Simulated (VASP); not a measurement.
# C in VASP: further runs

C is run at these levels: PBE+D3(BJ); tasks: single point.

Everything below comes from runs of VASP 6.6.1. Logs are shortened: lines on timing, memory, paths and dates and some standing lists are left out, and cuts for length are marked.

## Step 1: The cell of the first run

The cell holds a slab with vacuum, 4 atoms: a = 2.466 Å, b = 2.466 Å, c = 17.500 Å, α = 90.00°, β = 90.00°, γ = 120.00°.

## Step 2: Single point, PBE+D3(BJ) (layers slid over each other)

File INCAR:

```
PREC = Accurate
ENCUT = 520
EDIFF = 1E-6
ISMEAR = 0
SIGMA = 0.1
LREAL = False
LASPH = True
NELM = 80
ALGO = Normal
ISIF = 2
LWAVE = False
LCHARG = False
LDIPOL = True
IDIPOL = 3
DIPOL = 0.5 0.5 0.345
GGA = PE
IVDW = 12
NBANDS = 16
```

File KPOINTS:

```
regular mesh
0
Gamma
  15 15 1
```

File POSCAR:

```
C
1.0
    2.4657189589      0.0000000000      0.0000000000
   -1.2328594795      2.1353752570      0.0000000000
    0.0000000000      0.0000000000     17.5000000000
C
4
Direct
    0.3333333333      0.6666666667      0.2571428571
    0.6666666667      0.3333333333      0.2571428571
    0.6666666667      1.3333333333      0.4320000000
    1.0000000000      1.0000000000      0.4320000000
```

Potentials or basis: VASP PAW PBE potentials, release 64 (C).

The run is started by

```bash
> cat potpaw_PBE.64/C/POTCAR > POTCAR
> mpirun -np 1 vasp_std > vasp.out
```

OUTCAR:

```text
PREC = Accurate
   ENCUT = 520
   EDIFF = 1E-6
   ISMEAR = 0
   LREAL = False
   LASPH = True
   NELM = 80
   ISIF = 2
   GGA = PE
   IVDW = 12
 IVDW          = 12

 ion  position               nearest neighbor table
   1  0.333  0.667  0.257-   2 1.42   2 1.42   2 1.42
   2  0.667  0.333  0.257-   1 1.42   1 1.42   1 1.42
   3  0.667  0.333  0.432-   4 1.42   4 1.42   4 1.42
   4  0.000  0.000  0.432-   3 1.42   3 1.42   3 1.42

  LATTYP: Found a hexagonal cell.
 ALAT       =     2.4657189589
 C/A-ratio  =     7.0973214270

  Lattice vectors:

 A1 = (   2.4657189589,   0.0000000000,   0.0000000000)
 A2 = (  -1.2328594795,   2.1353752570,   0.0000000000)
 A3 = (   0.0000000000,   0.0000000000,  17.5000000000)

Analysis of symmetry for initial positions (statically):
=====================================================================
 Subroutine PRICEL returns:
 Original cell was already a primitive cell.

 Routine SETGRP: Setting up the symmetry group for a
 hexagonal supercell.

 Subroutine GETGRP returns: Found 12 space group operations
 (whereof  6 operations were pure point group operations)
 out of a pool of 24 trial point group operations.

The static configuration has the point symmetry C_3v.
 The point group associated with its full space group is D_3d.

Analysis of symmetry for dynamics (positions and initial velocities):
=====================================================================
 Subroutine PRICEL returns:
 Original cell was already a primitive cell.

 Routine SETGRP: Setting up the symmetry group for a
 hexagonal supercell.

 Subroutine GETGRP returns: Found 12 space group operations
 (whereof  6 operations were pure point group operations)
 out of a pool of 24 trial point group operations.

The dynamic configuration has the point symmetry C_3v.
 The point group associated with its full space group is D_3d.

 Subroutine INISYM returns: Found 12 space group operations
 (whereof  6 operations are pure point group operations),
 and found     1 'primitive' translations

----------------------------------------------------------------------------------------

                                     Primitive cell

  volume of cell :      92.1416

  direct lattice vectors                    reciprocal lattice vectors
     2.465718959  0.000000000  0.000000000     0.405561224  0.234150882  0.000000000
    -1.232859480  2.135375257  0.000000000     0.000000000  0.468301764  0.000000000
     0.000000000  0.000000000 17.500000000     0.000000000  0.000000000  0.057142857

  length of vectors
     2.465718959  2.465718959 17.500000000     0.468301764  0.468301764  0.057142857

  position of ions in fractional coordinates (direct lattice)
     0.333333333  0.666666667  0.257142857
     0.666666667  0.333333333  0.257142857
     0.666666667  0.333333333  0.432000000
     0.000000000  0.000000000  0.432000000

  ion indices of the primitive-cell ions
   primitive index   ion index
                 1           1
                 2           2
                 3           3
                 4           4

----------------------------------------------------------------------------------------

 KPOINTS: regular mesh

Automatic generation of k-mesh.
 Grid dimensions read from file:
 generate k-points for:   15   15    1

 Generating k-lattice:

  Cartesian coordinates                     Fractional coordinates (reciprocal lattice)
     0.027037415  0.015610059  0.000000000     0.066666667  0.000000000  0.000000000
     0.000000000  0.031220118  0.000000000     0.000000000  0.066666667  0.000000000
     0.000000000  0.000000000  0.057142857     0.000000000  0.000000000  1.000000000

  Length of vectors
     0.031220118  0.031220118  0.057142857

  Shift w.r.t. Gamma in fractional coordinates (k-lattice)
     0.000000000  0.000000000  0.000000000

 Subroutine IBZKPT returns following result:
 ===========================================

 Found     27 irreducible k-points:

 Following reciprocal coordinates:
            Coordinates               Weight
  0.000000  0.000000  0.000000      1.000000
  0.066667  0.000000  0.000000      6.000000
  0.133333 -0.000000  0.000000      6.000000
  0.200000 -0.000000  0.000000      6.000000
  0.266667 -0.000000  0.000000      6.000000
  0.333333  0.000000  0.000000      6.000000
[... 16 lines left out ...]
  0.333333  0.200000  0.000000     12.000000
  0.400000  0.200000  0.000000      6.000000
 [... further k-points ...]
   k-points           NKPTS =     27   k-points in BZ     NKDIM =     27   number of bands    NBANDS=     16
   number of dos      NEDOS =    301   number of ions     NIONS =      4
   total plane-waves  NPLWV =  45360
   dimension x,y,z NGX =    18 NGY =   18 NGZ =  140
   dimension x,y,z NGXF=    36 NGYF=   36 NGZF=  280
   ions per type =               4
   NGX,Y,Z   is equivalent  to a cutoff of  12.14, 12.14, 13.30 a.u.
   NGXF,Y,Z  is equivalent  to a cutoff of  24.27, 24.27, 26.60 a.u.
 SYSTEM =  unknown system
   PREC   = accura    normal or accurate (medium, high low for compatibility)
   ISTART =      0    job   : 0-new  1-cont  2-samecut
   ICHARG =      2    charge: 1-file 2-atom 10-const
   ISPIN  =      1    spin polarized calculation?
   LNONCOLLINEAR =      F non collinear calculations
   LSORBIT =      F    spin-orbit coupling
   LASPH  =      T    aspherical Exc in radial PAW
   ENCUT  =  520.0 eV  38.22 Ry    6.18 a.u.   4.58  4.58 32.54*2*pi/ulx,y,z
   NELM   =     80;   NELMIN=  2; NELMDL= -5     # of ELM steps
   EDIFF  = 0.1E-05   stopping-criterion for ELM
   LREAL  =      F    real-space projection
[... 7 lines left out ...]
   TEBEG  =    0.0;   TEEND  =   0.0 temperature during run
   PSTRESS=    0.0 pullay stress
   NELECT =      16.0000    total number of electrons
   NUPDOWN=      -1.0000    fix difference up-down
   EMIN   =  10.00;   EMAX   =-10.00  energy-range for DOS
   EFERMI =   0.00;   METHOD = LEGACY
   ISMEAR =     0;   SIGMA  =   0.10  broadening in eV -4-tet -1-fermi 0-gaus
   EFERMI_NEDOS =   21; number of points for ismear=-14 and -15
   IALGO  =     38    algorithm
   IMIX   =      4    mixing-type and parameters
     AMIX     =   0.40;   BMIX     =  1.00
     AMIX_MAG =   1.60;   BMIX_MAG =  1.00
  volume/ion in A,a.u.               =      23.04       155.45
  Fermi-wavevector in a.u.,A,eV,Ry     =   0.913334  1.725951 11.349690  0.834179
  Thomas-Fermi vector in A             =   2.037833
   LORBIT       =      0    0 simple, 1 ext, 2 COOP (PROOUT), +10 PAW based schemes
   GGA     = PE    functional components
   LHFCALC =     F    Hartree Fock is set to
   AEXX    =    0.0000 exact exchange contribution
   IVDW    =    12    specifies the selected vdW correction
   LEPSILON=     F    determine dielectric tensor
   LRPA    =     F    only Hartree local field effects (RPA)
 non-spin polarized calculation
 Gauss-broadening in eV      SIGMA  =   0.10
  energy-cutoff  :      520.00
  volume of cell :       92.14
 maximum number of plane-waves:      2521
   NGX =  9   NGY =  9   NGZ = 65

 dipolmoment           0.000000      0.000000      0.000010 electrons x Angstroem

 number of electron      15.9999998 magnetization

 dipolmoment           0.000000      0.000000     -0.000001 electrons x Angstroem

 Free energy of the ion-electron system (eV)
  ---------------------------------------------------
  ext. energy  EPLUGINS =         0.00000000
  ---------------------------------------------------
  free energy    TOTEN  =       -36.81504149 eV

  energy without entropy =      -36.81403848  energy(sigma->0) =      -36.81453999

 E-fermi :  -0.8807     XC(G=0):  -4.3715

 val. band max:       -0.8807293631   @ k =   0.3333   0.3333   0.0000
 cond. band min:      -0.8807257670   @ k =   0.3333   0.3333   0.0000
 fundamental gap:      0.0000035961
 Fermi energy:        -0.8807275655

 k-point     1 :       0.0000    0.0000    0.0000
  band No.  band energies     occupation
      1     -20.5240      2.00000
      2     -20.2269      2.00000
      3      -9.1853      2.00000
      4      -7.6859      2.00000
      5      -3.8949      2.00000
      6      -3.8949      2.00000
[... 8 lines left out ...]
     15       7.4377      0.00000
     16       7.4939      0.00000

 k-point     2 :       0.0667    0.0000    0.0000
  band No.  band energies     occupation
      1     -20.4180      2.00000
      2     -20.1226      2.00000
      3      -9.0576      2.00000
      4      -7.5638      2.00000
      5      -4.3255      2.00000
      6      -4.2909      2.00000
[... 8 lines left out ...]
     15       7.5567      0.00000
     16       7.8885      0.00000

 k-point     3 :       0.1333   -0.0000    0.0000
  band No.  band energies     occupation
      1     -20.1008      2.00000
      2     -19.8105      2.00000
      3      -8.6766      2.00000
      4      -7.2000      2.00000
      5      -5.4660      2.00000
      6      -5.4071      2.00000
[... 8 lines left out ...]
     15       7.6197      0.00000
     16       9.0388      0.00000

 k-point     4 :       0.2000   -0.0000    0.0000
  band No.  band energies     occupation
      1     -19.5747      2.00000
      2     -19.2927      2.00000
      3      -8.0483      2.00000
      4      -7.0277      2.00000
      5      -6.9412      2.00000
      6      -6.6019      2.00000
[... 8 lines left out ...]
     15       7.4788      0.00000
     16       7.7540      0.00000
[... 324 lines left out ...]
 k-point    22 :       0.2667    0.2000    0.0000
  band No.  band energies     occupation
      1     -16.7093      2.00000
      2     -16.4748      2.00000
      3     -11.1280      2.00000
      4     -11.0156      2.00000
      5      -9.1708      2.00000
      6      -9.0875      2.00000
[... 8 lines left out ...]
     15      10.2552      0.00000
     16      10.7099      0.00000

 k-point    23 :       0.3333    0.2000    0.0000
  band No.  band energies     occupation
      1     -15.5534      2.00000
      2     -15.3433      2.00000
      3     -12.5694      2.00000
      4     -12.4202      2.00000
      5      -9.6092      2.00000
      6      -9.5034      2.00000
[... 8 lines left out ...]
     15      10.8950      0.00000
     16      11.1478      0.00000

 k-point    24 :       0.4000    0.2000    0.0000
  band No.  band energies     occupation
      1     -14.5830      2.00000
      2     -14.4725      2.00000
      3     -13.5586      2.00000
      4     -13.4903      2.00000
      5      -9.7449      2.00000
      6      -9.6335      2.00000
[... 8 lines left out ...]
     15      11.1838      0.00000
     16      11.3053      0.00000

 [... further k-points ...]

------------------------ aborting loop because EDIFF is reached ----------------------------------------

 vacuum level on the upper side and lower side of the slab       (xc-potential included)        -0.134        -0.136

 Edisp (eV)   -0.50990

 E8    (eV) :    -0.1540

  FORCE on cell =-STRESS in cart. coord.  units (eV):
  Direction    XX          YY          ZZ          XY          YZ          ZX
  --------------------------------------------------------------------------------------
  -------------------------------------------------------------------------------------
  Total       0.06804     0.06804     0.59566    -0.00000     0.00000    -0.00000
  in kB       1.18306     1.18306    10.35747    -0.00000     0.00000    -0.00000
  external pressure =        4.24 kB  Pullay stress =        0.00 kB

 VOLUME and BASIS-vectors are now :
 -----------------------------------------------------------------------------
  energy-cutoff  :      520.00
  volume of cell :       92.14
      direct lattice vectors                 reciprocal lattice vectors
     2.465718959  0.000000000  0.000000000     0.405561224  0.234150882  0.000000000
    -1.232859480  2.135375257  0.000000000     0.000000000  0.468301764  0.000000000
     0.000000000  0.000000000 17.500000000     0.000000000  0.000000000  0.057142857

 POSITION                                       TOTAL-FORCE (eV/Angst)
 -----------------------------------------------------------------------------------
     -0.00000      1.42358      4.50000         0.000000     -0.000000     -0.124871
      1.23286      0.71179      4.50000         0.000000      0.000000     -0.078091
      1.23286      0.71179      7.56000        -0.000000     -0.000000      0.078091
      0.00000      0.00000      7.56000        -0.000000      0.000000      0.124871
 -----------------------------------------------------------------------------------
    total drift:                               -0.000000     -0.000000     -0.000021

  FREE ENERGIE OF THE ION-ELECTRON SYSTEM (eV)
  ---------------------------------------------------
  free  energy   TOTEN  =       -37.3249401511 eV

  energy  without entropy=      -37.3239371473  energy(sigma->0) =      -37.32443865

 vacuum level on the upper side and lower side of the slab         3.366         3.364
```

Run time: 29 s. Hardware: 1 thread of Intel Xeon 6975P-C (Granite Rapids), shared host; peak memory 0.2 GiB.

What came out:

* Free energy: -37.3249 eV
* Largest force: 0.125 eV/Å
* Band gap on the k mesh: zero (filled and empty bands touch)
* Dispersion energy per atom: -0.127 eV

Forces on the atoms (eV/Å):
```
C    0.000  0.000 -0.125
C    0.000  0.000 -0.078
C    0.000  0.000  0.078
C    0.000  0.000  0.125
```

Levels at points of the mesh, in eV from the Fermi level:
| k point | band 5 | band 6 | band 7 | band 8 | band 9 | band 10 | band 11 | band 12 |
| --- | --- | --- | --- | --- | --- | --- | --- | --- |
| (0.00, 0.00, 0.00) | -3.01 | -3.01 | -2.99 | -2.99 | 3.52 | 3.94 | 4.87 | 6.52 |

Caveat: the cell differs from its parent crystal (layers slid over each other).

## Step 3: Single point, PBE+D3(BJ)

File INCAR:

```
SYSTEM = C
ALGO = Normal
DIPOL = 0.5 0.5 0.345
EDIFF = 1E-7
ENCUT = 520
GGA = PE
IDIPOL = 3
ISIF = 2
ISMEAR = 0
IVDW = 12
LASPH = .TRUE.
LCHARG = .FALSE.
LDIPOL = .TRUE.
LREAL = .FALSE.
LWAVE = .FALSE.
NBANDS = 16
NELM = 60
PREC = Accurate
SIGMA = 0.1
```

File KPOINTS:

```
k-points
0
G
  15 15 1
  0 0 0
```

POSCAR is that of step 2.

Potentials or basis: VASP PAW PBE potentials, release 64 (C).

The run is started by

```bash
> cat potpaw_PBE.64/C/POTCAR > POTCAR
> mpirun -np 1 vasp_std > vasp.out
```

It took 27 s on 1 thread of Intel Xeon 6975P-C (Granite Rapids), shared host; peak memory 0.2 GiB.

The run converged. Its results:

| Quantity | Value |
| --- | --- |
| Free energy | -37.3249 eV |
| Largest force | 0.125 eV/Å |
| Band gap on the k mesh | zero (filled and empty bands touch) |
| Dispersion energy per atom | -0.127 eV |

Forces on the atoms (eV/Å):
```
C    0.000  0.000 -0.125
C    0.000  0.000 -0.078
C    0.000  0.000  0.078
C    0.000  0.000  0.125
```

Levels at points of the mesh, in eV from the Fermi level:
| k point | band 6 | band 7 | band 8 | band 9 | band 10 | band 11 |
| --- | --- | --- | --- | --- | --- | --- |
| (0.00, 0.00, 0.00) | -3.01 | -2.99 | -2.99 | 3.52 | 3.94 | 4.87 |
